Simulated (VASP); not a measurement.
# SmZn3I2 (Cmmm) in VASP: relaxation of cell and atoms with PBE

Aim: the relaxation of cell and atoms of SmZn3I2 with PBE.

All numbers are computed with VASP 6.6.1; they aren't measurements. Logs are shortened: lines on timing, memory, paths and dates and some standing lists are left out, and cuts for length are marked.

### 1 The cell of the first run

The structure is orthorhombic, space group Cmmm (No. 65). Conventional cell: a = 5.490 Å, b = 11.400 Å, c = 5.899 Å, α = 90.00°, β = 90.00°, γ = 90.00°. Within 3.6 Å of Sm (site symmetry mmm) lie 6 Zn at 2.75 to 3.24 Å. Within 3.6 Å of Zn (site symmetry 2mm) lie 4 Zn at 2.70 to 3.26 Å and 2 I at 2.85 Å and 2 Sm at 3.24 Å. Within 3.6 Å of Zn (site symmetry mmm) lie 2 Sm at 2.75 Å and 4 Zn at 3.26 Å. I (site symmetry 2/m) has 2 I at 2.75 Å and 2 Zn at 2.85 Å within 3.6 Å.

The cell was generated, and may not be a known phase.

### 2 Relaxation of cell and atoms, PBE

File INCAR:

```
PREC = Accurate
ENCUT = 500
EDIFF = 1E-7
ISMEAR = 0
SIGMA = 0.2
LREAL = False
LASPH = True
NELM = 200
ALGO = Normal
ISIF = 3
LWAVE = False
LCHARG = False
GGA = PE
IBRION = 2
NSW = 36
EDIFFG = -0.08
GGA_COMPAT = False
NELMIN = 4
LMAXMIX = 6
```

File KPOINTS:

```
regular mesh
0
Gamma
  3 3 3
```

File POSCAR:

```
SmZn3I2
1.0
    2.7450372200     -5.7001088300      0.0000000000
    2.7450372200      5.7001088300      0.0000000000
    0.0000000000      0.0000000000      5.8993767300
Sm Zn I
1 3 2
Direct
    0.5000000000      0.5000000000      0.0000000000
    0.7456077800      0.7456077800      0.5000000000
    0.2543922200      0.2543922200      0.5000000000
    0.0000000000      0.0000000000      0.0000000000
    0.0000000000      0.5000000000      0.5000000000
    0.5000000000      0.0000000000      0.5000000000
```

Potentials or basis: VASP PAW PBE potentials, release 64 (Sm_3, Zn, I), 4f in core.

On the command line:

```console
$ cat potpaw_PBE.64/Sm_3/POTCAR potpaw_PBE.64/Zn/POTCAR potpaw_PBE.64/I/POTCAR > POTCAR
$ mpirun -np 1 vasp_std > vasp.out
```

OUTCAR:

```text
PREC = Accurate
   ENCUT = 500
   EDIFF = 1E-7
   ISMEAR = 0
   LREAL = False
   LASPH = True
   NELM = 200
   ISIF = 3
   GGA = PE
   IBRION = 2
   NSW = 36
   EDIFFG = -0.08
   NELMIN = 4

 ion  position               nearest neighbor table
   1  0.500  0.500  0.000-   4 2.75   4 2.75   2 3.24   2 3.24   3 3.24   3 3.24
   2  0.746  0.746  0.500-   3 2.70   3 2.79   5 2.85   6 2.85   1 3.24   1 3.24
   3  0.254  0.254  0.500-   2 2.70   2 2.79   6 2.85   5 2.85   1 3.24   1 3.24
   4  0.000  0.000  0.000-   1 2.75   1 2.75
   5  0.000  0.500  0.500-   6 2.75   6 2.75   2 2.85   3 2.85
   6  0.500  0.000  0.500-   5 2.75   5 2.75   2 2.85   3 2.85

  LATTYP: Found a base centered orthorhombic cell.
 ALAT       =     5.4900744400
 B/A-ratio  =     2.0765142230
 C/A-ratio  =     1.0745531403

  Lattice vectors:

 A1 = (   2.7450372200,  -5.7001088300,   0.0000000000)
 A2 = (   2.7450372200,   5.7001088300,   0.0000000000)
 A3 = (   0.0000000000,   0.0000000000,   5.8993767300)

Analysis of symmetry for initial positions (statically):
=====================================================================
 Subroutine PRICEL returns:
 Original cell was already a primitive cell.

 Routine SETGRP: Setting up the symmetry group for a
 base centered orthorhombic supercell.

 Subroutine GETGRP returns: Found  8 space group operations
 (whereof  8 operations were pure point group operations)
 out of a pool of  8 trial point group operations.

The static configuration has the point symmetry D_2h.

Analysis of symmetry for dynamics (positions and initial velocities):
=====================================================================
 Subroutine PRICEL returns:
 Original cell was already a primitive cell.

 Routine SETGRP: Setting up the symmetry group for a
 base centered orthorhombic supercell.

 Subroutine GETGRP returns: Found  8 space group operations
 (whereof  8 operations were pure point group operations)
 out of a pool of  8 trial point group operations.

The dynamic configuration has the point symmetry D_2h.

 Subroutine INISYM returns: Found  8 space group operations
 (whereof  8 operations are pure point group operations),
 and found     1 'primitive' translations

----------------------------------------------------------------------------------------

                                     Primitive cell

  volume of cell :     184.6152

  direct lattice vectors                    reciprocal lattice vectors
     2.745037220 -5.700108830  0.000000000     0.182146893 -0.087717623  0.000000000
     2.745037220  5.700108830  0.000000000     0.182146893  0.087717623  0.000000000
     0.000000000  0.000000000  5.899376730     0.000000000  0.000000000  0.169509432

  length of vectors
     6.326647613  6.326647613  5.899376730     0.202167930  0.202167930  0.169509432

  position of ions in fractional coordinates (direct lattice)
     0.500000000  0.500000000  0.000000000
     0.745607780  0.745607780  0.500000000
     0.254392220  0.254392220  0.500000000
     0.000000000  0.000000000  0.000000000
     1.000000000  0.500000000  0.500000000
     0.500000000  1.000000000  0.500000000

  ion indices of the primitive-cell ions
   primitive index   ion index
                 1           1
                 2           2
                 3           3
                 4           4
                 5           5
                 6           6

----------------------------------------------------------------------------------------

 KPOINTS: regular mesh

Automatic generation of k-mesh.
 Grid dimensions read from file:
 generate k-points for:    3    3    3

 Generating k-lattice:

  Cartesian coordinates                     Fractional coordinates (reciprocal lattice)
     0.060715631 -0.029239208  0.000000000     0.333333333 -0.000000000  0.000000000
     0.060715631  0.029239208  0.000000000    -0.000000000  0.333333333  0.000000000
     0.000000000  0.000000000  0.056503144     0.000000000  0.000000000  0.333333333

  Length of vectors
     0.067389310  0.067389310  0.056503144

  Shift w.r.t. Gamma in fractional coordinates (k-lattice)
     0.000000000  0.000000000  0.000000000

 Subroutine IBZKPT returns following result:
 ===========================================

 Found      8 irreducible k-points:

 Following reciprocal coordinates:
            Coordinates               Weight
  0.000000  0.000000  0.000000      1.000000
  0.333333 -0.000000  0.000000      4.000000
  0.333333  0.333333  0.000000      2.000000
 -0.333333  0.333333  0.000000      2.000000
  0.000000  0.000000  0.333333      2.000000
  0.333333 -0.000000  0.333333      8.000000
  0.333333  0.333333  0.333333      4.000000
 -0.333333  0.333333  0.333333      4.000000
   k-points           NKPTS =      8   k-points in BZ     NKDIM =      8   number of bands    NBANDS=     36
   number of dos      NEDOS =    301   number of ions     NIONS =      6
   total plane-waves  NPLWV = 110592
   dimension x,y,z NGX =    48 NGY =   48 NGZ =   48
   dimension x,y,z NGXF=    96 NGYF=   96 NGZF=   96
   ions per type =               1   3   2
   NGX,Y,Z   is equivalent  to a cutoff of  12.61, 12.61, 13.53 a.u.
   NGXF,Y,Z  is equivalent  to a cutoff of  25.23, 25.23, 27.05 a.u.
 SYSTEM =  unknown system
   PREC   = accura    normal or accurate (medium, high low for compatibility)
   ISTART =      0    job   : 0-new  1-cont  2-samecut
   ICHARG =      2    charge: 1-file 2-atom 10-const
   ISPIN  =      1    spin polarized calculation?
   LNONCOLLINEAR =      F non collinear calculations
   LSORBIT =      F    spin-orbit coupling
   LASPH  =      T    aspherical Exc in radial PAW
   ENCUT  =  500.0 eV  36.75 Ry    6.06 a.u.  11.53 11.53 10.76*2*pi/ulx,y,z
   NELM   =    200;   NELMIN=  4; NELMDL= -5     # of ELM steps
   EDIFF  = 0.1E-06   stopping-criterion for ELM
   LREAL  =      F    real-space projection
   EDIFFG = -.8E-01   stopping-criterion for IOM
   NSW    =     36    number of steps for IOM
   IBRION =      2    ionic relax: 0-MD 1-quasi-New 2-CG
   NFREE  =      1    steps in history (QN), initial steepest desc. (CG)
   ISIF   =      3    stress and relaxation
   ISYM   =      2    0-nonsym 1-usesym 2-fastsym
   POTIM  = 0.5000    time-step for ionic-motion
   TEBEG  =    0.0;   TEEND  =   0.0 temperature during run
   PSTRESS=    0.0 pullay stress
   NELECT =      61.0000    total number of electrons
   NUPDOWN=      -1.0000    fix difference up-down
   EMIN   =  10.00;   EMAX   =-10.00  energy-range for DOS
   EFERMI =   0.00;   METHOD = LEGACY
   ISMEAR =     0;   SIGMA  =   0.20  broadening in eV -4-tet -1-fermi 0-gaus
   EFERMI_NEDOS =   21; number of points for ismear=-14 and -15
   IALGO  =     38    algorithm
   IMIX   =      4    mixing-type and parameters
     AMIX     =   0.40;   BMIX     =  1.00
     AMIX_MAG =   1.60;   BMIX_MAG =  1.00
  volume/ion in A,a.u.               =      30.77       207.64
  Fermi-wavevector in a.u.,A,eV,Ry     =   1.131781  2.138755 17.428076  1.280927
  Thomas-Fermi vector in A             =   2.268480
   LORBIT       =      0    0 simple, 1 ext, 2 COOP (PROOUT), +10 PAW based schemes
   GGA     = PE    functional components
   LHFCALC =     F    Hartree Fock is set to
   AEXX    =    0.0000 exact exchange contribution
   IVDW    =     0    specifies the selected vdW correction
   LEPSILON=     F    determine dielectric tensor
   LRPA    =     F    only Hartree local field effects (RPA)
 conjugate gradient relaxation of ions
 non-spin polarized calculation
 Gauss-broadening in eV      SIGMA  =   0.20
  energy-cutoff  :      500.00
  volume of cell :      184.62
 maximum number of plane-waves:      4697
 NGX is ok and might be reduce to    48
   NGX = 23   NGY = 23   NGZ = 21

--------------------------------------- Ionic step        1  -------------------------------------------

 number of electron      61.0000008 magnetization

 Free energy of the ion-electron system (eV)
  ---------------------------------------------------
  ext. energy  EPLUGINS =         0.00000000
  ---------------------------------------------------
  free energy    TOTEN  =        -7.46271491 eV

  energy without entropy =       -7.32271910  energy(sigma->0) =       -7.39271701

------------------------ aborting loop because EDIFF is reached ----------------------------------------

  FORCE on cell =-STRESS in cart. coord.  units (eV):
  Direction    XX          YY          ZZ          XY          YZ          ZX
  --------------------------------------------------------------------------------------
  -------------------------------------------------------------------------------------
  Total       25.3077634      5.9515230     -7.4744943      0.0000000      0.0000000      0.0000000
  in kB      219.6326168     51.6501024    -64.8671602      0.0000000      0.0000000      0.0000000
  external PRESSURE =      68.8051864 kB  Pullay stress =       0.0000000 kB
[... 101 lines left out ...]
  FREE ENERGIE OF THE ION-ELECTRON SYSTEM (eV)
  ---------------------------------------------------
  free  energy   TOTEN  =        -9.9572665318 eV

  energy  without entropy=       -9.9282286934  energy(sigma->0) =       -9.94274761

[... ionic steps 4 to 22 ...]

--------------------------------------- Ionic step       23  -------------------------------------------

 number of electron      61.0000000 magnetization

------------------------ aborting loop because EDIFF is reached ----------------------------------------

  FORCE on cell =-STRESS in cart. coord.  units (eV):
  Direction    XX          YY          ZZ          XY          YZ          ZX
  --------------------------------------------------------------------------------------
  -------------------------------------------------------------------------------------
  Total        0.3821642      0.3836928      0.2179913      0.0000000      0.0000000      0.0000000
  in kB        3.5327351      3.5468660      2.0151170      0.0000000      0.0000000      0.0000000
  external PRESSURE =       3.0315727 kB  Pullay stress =       0.0000000 kB
[... 65 lines left out ...]
  energy  without entropy=      -11.7729501819  energy(sigma->0) =      -11.80951553

--------------------------------------- Ionic step       25  -------------------------------------------

 number of electron      61.0000015 magnetization

 Free energy of the ion-electron system (eV)
  ---------------------------------------------------
  ext. energy  EPLUGINS =         0.00000000
  ---------------------------------------------------
  free energy    TOTEN  =       -11.84777930 eV

  energy without entropy =      -11.77746394  energy(sigma->0) =      -11.81262162

 E-fermi :   3.1753     XC(G=0):  -9.1228

 val. band max:        3.1351419665   @ k =   0.0000   0.0000   0.3333
 cond. band min:       3.2231929999   @ k =  -0.3333   0.3333   0.3333
 fundamental gap:      0.0880510335
 Fermi energy:         3.1752677850

 k-point     1 :       0.0000    0.0000    0.0000
  band No.  band energies     occupation
      1     -39.3189      2.00000
      2     -18.8410      2.00000
      3     -18.5550      2.00000
      4     -18.4087      2.00000
      5     -10.1817      2.00000
      6      -9.6571      2.00000
[... 334 lines left out ...]
  FREE ENERGIE OF THE ION-ELECTRON SYSTEM (eV)
  ---------------------------------------------------
  free  energy   TOTEN  =       -11.8477792983 eV

  energy  without entropy=      -11.7774639421  energy(sigma->0) =      -11.81262162

 reached required accuracy - stopping structural energy minimisation
```

Wall time 14 min (1 thread of Intel Xeon 6975P-C (Granite Rapids), shared host); peak memory 0.42 GiB.

Results:

* Free energy: -11.8478 eV
* Relaxed volume: 29.19 Å³/atom
* Relaxed cell: a = 6.814 Å, b = 6.814 Å, c = 4.076 Å, α = 90.00°, β = 90.00°, γ = 112.30°
* Space group after relaxing (to 0.1 Å): Cmmm (No. 65)
* Energy gained by relaxing: 730.8 meV/atom
* Ionic steps: 25
* Pressure after relaxing: 0.0 GPa
* Largest force after relaxing: 0.017 eV/Å
* Band gap on the k mesh: zero (an odd number of electrons rules out a gap without spin polarisation)

Forces in eV/Å, atoms in the order of the input:
```
Sm   0.000  0.000  0.000
Zn   0.017  0.000  0.000
Zn  -0.017  0.000  0.000
Zn   0.000  0.000  0.000
I    0.000  0.000  0.000
I    0.000  0.000  0.000
```

The path:
```tsv
step	energy change (eV)	largest force (eV/Å)	pressure (GPa)	volume (Å³)
1	0.0000	0.1657	6.88	184.62
2	-2.4964	0.0957	-2.39	218.82
3	-2.4946	0.0911	-2.30	218.05
4	-3.1181	0.2599	-1.92	206.57
5	-3.3701	0.6830	-1.01	197.70
6	-3.3918	0.9256	-0.35	193.49
7	-3.3932	0.8657	-0.51	194.49
8	-3.4847	0.8302	-0.11	190.02
9	-3.6456	0.5887	1.61	177.01
10	-3.7081	0.4265	1.12	178.02
11	-3.7899	0.0702	0.12	180.95
12	-3.7924	0.1637	0.00	181.47
13	-3.8185	0.1048	-0.06	181.64
14	-3.9389	0.0428	-0.26	181.99
15	-4.2280	0.3464	-0.74	181.93
16	-4.0395	0.2610	-0.88	178.96
17	-4.2978	0.4022	-0.91	181.39
18	-4.3170	0.3892	-0.79	179.92
19	-4.3208	0.3775	-0.73	179.06
20	-4.3393	0.3576	-0.49	177.61
21	-4.3685	0.2765	0.31	173.30
22	-4.3692	0.2562	0.48	172.43
23	-4.3768	0.1985	0.30	173.32
24	-4.3834	0.0650	-0.07	175.25
25	-4.3851	0.0167	-0.02	175.13
```

Final structure:
```yaml
crystal:
  lattice:
    - [3.79589, -5.65933, 0.00000]
    - [3.79589, 5.65933, 0.00000]
    - [0.00000, 0.00000, 4.07627]
  atoms:
    - { symbol: Sm, position: [0.50000, 0.50000, 0.00000] }
    - { symbol: Zn, position: [0.81701, 0.81701, 0.50000] }
    - { symbol: Zn, position: [0.18299, 0.18299, 0.50000] }
    - { symbol: Zn, position: [0.00000, 0.00000, 0.00000] }
    - { symbol: I, position: [0.00000, 0.50000, 0.50000] }
    - { symbol: I, position: [0.50000, 0.00000, 0.50000] }
```

Caveat: the k points lie up to 0.51 Å⁻¹ apart in the final cell, too coarse for converged energies and pressures of a metal; a cell axis changed by over 15 % at a fixed basis, so the end point is rough; spin-orbit coupling is left out, which moves the levels of the heavy elements; the 4f electrons are frozen in the core, so they carry no moment and show no levels; the run has no spin polarisation.

The gap in the log of VASP goes by the Fermi energy; the results here count the filled bands.